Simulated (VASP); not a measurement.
CsI:

```
Cs I
1.0
     4.56670    0.00000    0.00000
     0.00000    4.56670    0.00000
     0.00000    0.00000    4.56670
Cs I
1 1
Direct
  0.00000 0.00000 0.00000
  0.50000 0.50000 0.50000
```

Program: VASP 6.6.1. Alike in all runs: task single point; potentials or basis VASP PAW PBE potentials, release 64 (Cs_sv, I); no spin polarisation; cell as given; k mesh 6 × 6 × 6; cutoff (eV) 500; smearing fermi-dirac 0.05 eV.

Q: Order these runs on this cell by their pressure, lowest first.
A. level PBE exchange alone
B. level RPBE+D3(BJ)
C. level revPBE+D4

A: B (-6.1 GPa), C (0.8 GPa), A (4.2 GPa).

Caveats: the PAW data sets were made with another functional, which shifts forces and pressure a little (some runs).

Time and hardware: 3 timed runs behind this (inputs of 2 atoms) needed 11 to 12 s of wall time each, on one MPI rank of Intel Xeon 6975P-C (Granite Rapids). The hosts were shared with other jobs, which can slow a run.
